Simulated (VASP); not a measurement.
# KBr (Fm-3m) in VASP: further runs

Aim: see how the results for KBr move with the level of theory and the settings. Levels: HSE06, PBE0. Tasks: single point.

Everything below comes from runs of VASP 6.6.1. Logs are shortened: lines on timing, memory, paths and dates and some standing lists are left out, and cuts for length are marked.

## Step 1: The cell of the first run

It takes space group Fm-3m (No. 225, cubic). Conventional cell: a = 6.605 Å, b = 6.605 Å, c = 6.605 Å, α = 90.00°, β = 90.00°, γ = 90.00°. Within 4.3 Å of K (site symmetry m-3m) lie 6 Br at 3.30 Å. Within 4.3 Å of Br (site symmetry m-3m) lie 6 K at 3.30 Å.

## Step 2: Single point, HSE06

POSCAR

```
KBr
1.0
    0.0000000000      3.3024865979      3.3024865979
    3.3024865979      0.0000000000      3.3024865979
    3.3024865979      3.3024865979      0.0000000000
K Br
1 1
Direct
    0.0000000000      0.0000000000      0.0000000000
    0.5000000000      0.5000000000      0.5000000000
```

INCAR.step1

```
PREC = Accurate
ENCUT = 520
EDIFF = 1E-5
ISMEAR = 0
SIGMA = 0.01
LREAL = False
LASPH = True
NELM = 60
ALGO = Normal
ISIF = 2
LWAVE = True
LCHARG = False
GGA = PE
NBANDS = 15
```

INCAR.step2

```
PREC = Accurate
ENCUT = 520
EDIFF = 1E-6
ISMEAR = 0
SIGMA = 0.01
LREAL = False
LASPH = True
NELM = 60
ALGO = Normal
ISIF = 2
LWAVE = False
LCHARG = False
GGA = PE
LHFCALC = True
HFSCREEN = 0.2079
PRECFOCK = Normal
ISTART = 1
NBANDS = 15
```

KPOINTS

```
regular mesh
0
Gamma
  4 4 4
```

Potentials or basis: VASP PAW PBE potentials, release 64 (K_sv, Br).

On the command line:

```sh
> cat potpaw_PBE.64/K_sv/POTCAR potpaw_PBE.64/Br/POTCAR > POTCAR
> cp INCAR.step1 INCAR
> mpirun -np 1 vasp_std > vasp.out
> cp INCAR.step2 INCAR
> mpirun -np 1 vasp_std > vasp.out
```

OUTCAR:

```text
PREC = Accurate
   ENCUT = 520
   EDIFF = 1E-6
   ISMEAR = 0
   LREAL = False
   LASPH = True
   NELM = 60
   ISIF = 2
   GGA = PE
   LHFCALC = True
   HFSCREEN = 0.2079
   PRECFOCK = Normal
   ISTART = 1

 ion  position               nearest neighbor table
   1  0.000  0.000  0.000-
   2  0.500  0.500  0.500-

  LATTYP: Found a face centered cubic cell.
 ALAT       =     6.6049731958

  Lattice vectors:

 A1 = (   0.0000000000,   3.3024865979,   3.3024865979)
 A2 = (   3.3024865979,   0.0000000000,   3.3024865979)
 A3 = (   3.3024865979,   3.3024865979,   0.0000000000)

Analysis of symmetry for initial positions (statically):
=====================================================================
 Subroutine PRICEL returns:
 Original cell was already a primitive cell.

 Routine SETGRP: Setting up the symmetry group for a
 face centered cubic supercell.

 Subroutine GETGRP returns: Found 48 space group operations
 (whereof 48 operations were pure point group operations)
 out of a pool of 48 trial point group operations.

The static configuration has the point symmetry O_h .

Analysis of symmetry for dynamics (positions and initial velocities):
=====================================================================
 Subroutine PRICEL returns:
 Original cell was already a primitive cell.

 Routine SETGRP: Setting up the symmetry group for a
 face centered cubic supercell.

 Subroutine GETGRP returns: Found 48 space group operations
 (whereof 48 operations were pure point group operations)
 out of a pool of 48 trial point group operations.

The dynamic configuration has the point symmetry O_h .

 Subroutine INISYM returns: Found 48 space group operations
 (whereof 48 operations are pure point group operations),
 and found     1 'primitive' translations

----------------------------------------------------------------------------------------

                                     Primitive cell

  volume of cell :      72.0366

  direct lattice vectors                    reciprocal lattice vectors
     0.000000000  3.302486598  3.302486598    -0.151401069  0.151401069  0.151401069
     3.302486598  0.000000000  3.302486598     0.151401069 -0.151401069  0.151401069
     3.302486598  3.302486598  0.000000000     0.151401069  0.151401069 -0.151401069

  length of vectors
     4.670421336  4.670421336  4.670421336     0.262234343  0.262234343  0.262234343

  position of ions in fractional coordinates (direct lattice)
     0.000000000  0.000000000  0.000000000
     0.500000000  0.500000000  0.500000000

  ion indices of the primitive-cell ions
   primitive index   ion index
                 1           1
                 2           2

----------------------------------------------------------------------------------------

 KPOINTS: regular mesh

Automatic generation of k-mesh.
 Grid dimensions read from file:
 generate k-points for:    4    4    4

 Generating k-lattice:

  Cartesian coordinates                     Fractional coordinates (reciprocal lattice)
    -0.037850267  0.037850267  0.037850267     0.250000000  0.000000000  0.000000000
     0.037850267 -0.037850267  0.037850267     0.000000000  0.250000000  0.000000000
     0.037850267  0.037850267 -0.037850267     0.000000000  0.000000000  0.250000000

  Length of vectors
     0.065558586  0.065558586  0.065558586

  Shift w.r.t. Gamma in fractional coordinates (k-lattice)
     0.000000000  0.000000000  0.000000000

 Subroutine IBZKPT returns following result:
 ===========================================

 Found      8 irreducible k-points:

 Following reciprocal coordinates:
            Coordinates               Weight
  0.000000  0.000000  0.000000      1.000000
  0.250000  0.000000  0.000000      8.000000
  0.500000  0.000000  0.000000      4.000000
  0.250000  0.250000  0.000000      6.000000
  0.500000  0.250000  0.000000     24.000000
 -0.250000  0.250000  0.000000     12.000000
  0.500000  0.500000  0.000000      3.000000
 -0.250000  0.500000  0.250000      6.000000
   k-points           NKPTS =      8   k-points in BZ     NKDIM =     64   number of bands    NBANDS=     15
   number of dos      NEDOS =    301   number of ions     NIONS =      2
   total plane-waves  NPLWV =  46656
   dimension x,y,z NGX =    36 NGY =   36 NGZ =   36
   dimension x,y,z NGXF=    72 NGYF=   72 NGZF=   72
   ions per type =               1   1
   NGX,Y,Z   is equivalent  to a cutoff of  12.81, 12.81, 12.81 a.u.
   NGXF,Y,Z  is equivalent  to a cutoff of  25.63, 25.63, 25.63 a.u.
 SYSTEM =  unknown system
   PREC   = accura    normal or accurate (medium, high low for compatibility)
   ISTART =      1    job   : 0-new  1-cont  2-samecut
   ICHARG =      0    charge: 1-file 2-atom 10-const
   ISPIN  =      1    spin polarized calculation?
   LNONCOLLINEAR =      F non collinear calculations
   LSORBIT =      F    spin-orbit coupling
   LASPH  =      T    aspherical Exc in radial PAW
   ENCUT  =  520.0 eV  38.22 Ry    6.18 a.u.   8.68  8.68  8.68*2*pi/ulx,y,z
   NELM   =     60;   NELMIN=  2; NELMDL=  0     # of ELM steps
   EDIFF  = 0.1E-05   stopping-criterion for ELM
   LREAL  =      F    real-space projection
   EDIFFG = 0.1E-04   stopping-criterion for IOM
   NSW    =      0    number of steps for IOM
   IBRION =     -1    ionic relax: 0-MD 1-quasi-New 2-CG
   NFREE  =      0    steps in history (QN), initial steepest desc. (CG)
   ISIF   =      2    stress and relaxation
   ISYM   =      3    0-nonsym 1-usesym 2-fastsym
   POTIM  = 0.5000    time-step for ionic-motion
   TEBEG  =    0.0;   TEEND  =   0.0 temperature during run
   PSTRESS=    0.0 pullay stress
   NELECT =      16.0000    total number of electrons
   NUPDOWN=      -1.0000    fix difference up-down
   EMIN   =  10.00;   EMAX   =-10.00  energy-range for DOS
   EFERMI =   0.00;   METHOD = LEGACY
   ISMEAR =     0;   SIGMA  =   0.01  broadening in eV -4-tet -1-fermi 0-gaus
   EFERMI_NEDOS =   21; number of points for ismear=-14 and -15
   IALGO  =     38    algorithm
   IMIX   =      1    mixing-type and parameters
     AMIX     =   0.40;   BMIX     =  1.00
     AMIX_MAG =   1.60;   BMIX_MAG =  1.00
  volume/ion in A,a.u.               =      36.02       243.06
  Fermi-wavevector in a.u.,A,eV,Ry     =   0.991434  1.873538 13.373727  0.982941
  Thomas-Fermi vector in A             =   2.123175
   LORBIT       =      0    0 simple, 1 ext, 2 COOP (PROOUT), +10 PAW based schemes
   GGA     = PE    functional components
   LHFCALC =     T    Hartree Fock is set to
   PRECFOCK=normal    Normal, Fast or Accurate (Low or Medium for compatibility)
   ENCUT4O =  -1.0   cutoff for four orbital integrals eV
   NKREDX  =     1    reduce k-point grid by
   NKREDY  =     1    reduce k-point grid by
   NKREDZ  =     1    reduce k-point grid by
   AEXX    =    0.2500 exact exchange contribution
   HFSCREEN=    0.2079 screening length (either q_TF or 0.3 A-1)
   HFSCREENC=   0.2079 screening length for correlation (either q_TF or 0.3 A-1)
   ENCUTFOCK=  -1.0 apply spherical cutoff to Coloumb kernel
   IVDW    =     0    specifies the selected vdW correction
   LEPSILON=     F    determine dielectric tensor
   LRPA    =     F    only Hartree local field effects (RPA)
 non-spin polarized calculation
 Gauss-broadening in eV      SIGMA  =   0.01
  energy-cutoff  :      520.00
  volume of cell :       72.04
 maximum number of plane-waves:      1964
 NGX is ok and might be reduce to    36

 number of electron      15.9999997 magnetization

 Free energy of the ion-electron system (eV)
  ---------------------------------------------------
  ext. energy  EPLUGINS =         0.00000000
  ---------------------------------------------------
  free energy    TOTEN  =        -7.16951891 eV

  energy without entropy =       -7.16951891  energy(sigma->0) =       -7.16951891

 E-fermi :  -2.4667     XC(G=0):  -6.1760

 val. band max:       -2.6216441089   @ k =   0.0000   0.0000   0.0000
 cond. band min:       2.9709615620   @ k =   0.0000   0.0000   0.0000
 fundamental gap:      5.5926056710
 Fermi energy:        -2.4666978690

 k-point     1 :       0.0000    0.0000    0.0000
  band No.  band energies     occupation
      1     -32.5930      2.00000
      2     -15.9422      2.00000
      3     -14.7167      2.00000
      4     -14.7167      2.00000
      5     -14.7167      2.00000
      6      -2.6216      2.00000
      7      -2.6216      2.00000
      8      -2.6216      2.00000
      9       2.9710      0.00000
     10       6.3458      0.00000
     11       6.3458      0.00000
     12       6.3458      0.00000
     13       7.2957      0.00000
     14       7.2957      0.00000
     15      10.1211      0.00000

 k-point     2 :       0.2500    0.0000    0.0000
  band No.  band energies     occupation
      1     -32.5901      2.00000
      2     -16.0341      2.00000
      3     -14.7185      2.00000
      4     -14.7185      2.00000
      5     -14.5807      2.00000
      6      -3.3073      2.00000
      7      -2.7982      2.00000
      8      -2.7982      2.00000
      9       4.2406      0.00000
     10       6.1570      0.00000
     11       7.0900      0.00000
     12       7.0900      0.00000
     13       8.0930      0.00000
     14       8.0930      0.00000
     15      11.2005      0.00000
[... 77 lines left out ...]
      3     -14.8090      2.00000
      4     -14.7535      2.00000
      5     -14.7535      2.00000
      6      -3.4862      2.00000
      7      -2.9280      2.00000
      8      -2.9280      2.00000
      9       4.4474      0.00000
     10       5.8597      0.00000
     11       8.1452      0.00000
     12       8.3520      0.00000
     13       8.6803      0.00000
     14       9.9201      0.00000
     15       9.9201      0.00000

 k-point     8 :      -0.2500    0.5000    0.2500
  band No.  band energies     occupation
      1     -32.5855      2.00000
      2     -15.9260      2.00000
      3     -14.7810      2.00000
      4     -14.7810      2.00000
      5     -14.6174      2.00000
      6      -3.2423      2.00000
      7      -3.2423      2.00000
      8      -3.1785      2.00000
      9       6.0280      0.00000
     10       6.0280      0.00000
     11       6.9671      0.00000
     12       7.8877      0.00000
     13       9.5398      0.00000
     14       9.9553      0.00000
     15      10.1645      0.00000

------------------------ aborting loop because EDIFF is reached ----------------------------------------

  FORCE on cell =-STRESS in cart. coord.  units (eV):
  Direction    XX          YY          ZZ          XY          YZ          ZX
  --------------------------------------------------------------------------------------
  -------------------------------------------------------------------------------------
  Total        0.2010309      0.2010309      0.2010309      0.0000000      0.0000000      0.0000000
  in kB        4.4711596      4.4711596      4.4711596      0.0000000      0.0000000      0.0000000
  external PRESSURE =       4.4711596 kB  Pullay stress =       0.0000000 kB

 VOLUME and BASIS-vectors are now :
 -----------------------------------------------------------------------------
  energy-cutoff  :      520.00
  volume of cell :       72.04
      direct lattice vectors                 reciprocal lattice vectors
     0.000000000  3.302486598  3.302486598    -0.151401069  0.151401069  0.151401069
     3.302486598  0.000000000  3.302486598     0.151401069 -0.151401069  0.151401069
     3.302486598  3.302486598  0.000000000     0.151401069  0.151401069 -0.151401069

 POSITION                                       TOTAL-FORCE (eV/Angst)
 -----------------------------------------------------------------------------------
      0.00000      0.00000      0.00000        -0.000000     -0.000000     -0.000000
      3.30249      3.30249      3.30249         0.000000      0.000000      0.000000
 -----------------------------------------------------------------------------------
    total drift:                                0.000000      0.000000      0.000000

  FREE ENERGIE OF THE ION-ELECTRON SYSTEM (eV)
  ---------------------------------------------------
  free  energy   TOTEN  =        -7.1695189068 eV

  energy  without entropy=       -7.1695189068  energy(sigma->0) =       -7.16951891
```

Run time: 7.1 min. Hardware: 1 thread of Intel Xeon Platinum 8488C (Sapphire Rapids), shared host; peak memory 0.32 GiB.

Results:

```yaml
Free_energy: -7.1695 eV
Pressure: 0.4 GPa
Band_gap_on_the_k_mesh: 5.59 eV
```

Levels at points of the mesh, in eV from the valence-band top:
| k point | band 6 | band 7 | band 8 | band 9 | band 10 | band 11 |
| --- | --- | --- | --- | --- | --- | --- |
| (0.00, 0.00, 0.00) | 0.00 | 0.00 | 0.00 | 5.59 | 8.97 | 8.97 |
| (0.50, 0.00, 0.00) | -1.23 | -0.34 | -0.34 | 7.74 | 9.58 | 11.37 |
| (0.50, 0.50, 0.00) | -0.86 | -0.31 | -0.31 | 7.07 | 8.48 | 10.77 |

Caveat: the PAW data sets were made with another functional, which shifts forces and pressure a little.

## Step 3: Single point, PBE0

POSCAR is that of step 2.

INCAR.step1

```
PREC = Accurate ; ENCUT = 520
EDIFF = 1E-5 ; ISMEAR = 0
SIGMA = 0.01 ; LREAL = F
LASPH = T ; NELM = 60
ALGO = Normal ; ISIF = 2
LWAVE = T ; LCHARG = F
GGA = PE ; NBANDS = 15
```

INCAR.step2

```
PREC = Accurate ; ENCUT = 520
EDIFF = 1E-6 ; ISMEAR = 0
SIGMA = 0.01 ; LREAL = F
LASPH = T ; NELM = 60
ALGO = Normal ; ISIF = 2
LWAVE = F ; LCHARG = F
GGA = PE ; LHFCALC = T
AEXX = 0.25 ; PRECFOCK = Normal
ISTART = 1 ; NBANDS = 15
```

KPOINTS

```
Automatic mesh
0
Gamma
  4 4 4
```

Potentials or basis: VASP PAW PBE potentials, release 64 (K_sv, Br).

On the command line:

```sh
> cat potpaw_PBE.64/K_sv/POTCAR potpaw_PBE.64/Br/POTCAR > POTCAR
> cp INCAR.step1 INCAR
> mpirun -np 1 vasp_std > vasp.out
> cp INCAR.step2 INCAR
> mpirun -np 1 vasp_std > vasp.out
```

It took 7.3 min on 1 thread of Intel Xeon Platinum 8488C (Sapphire Rapids), shared host; peak memory 0.22 GiB.

Results (log left out):

```
Free energy            : -7.6889 eV
Pressure               : 0.4 GPa
Band gap on the k mesh : 6.32 eV
```

Levels at points of the mesh, in eV from the valence-band top:
```tsv
k point	band 6	band 7	band 8	band 9	band 10	band 11
(0.00, 0.00, 0.00)	0.00	0.00	0.00	6.32	9.73	9.73
(0.50, 0.00, 0.00)	-1.25	-0.35	-0.35	8.48	10.35	12.14
(0.50, 0.50, 0.00)	-0.88	-0.31	-0.31	7.82	9.24	11.52
```

Caveat: the PAW data sets were made with another functional, which shifts forces and pressure a little.
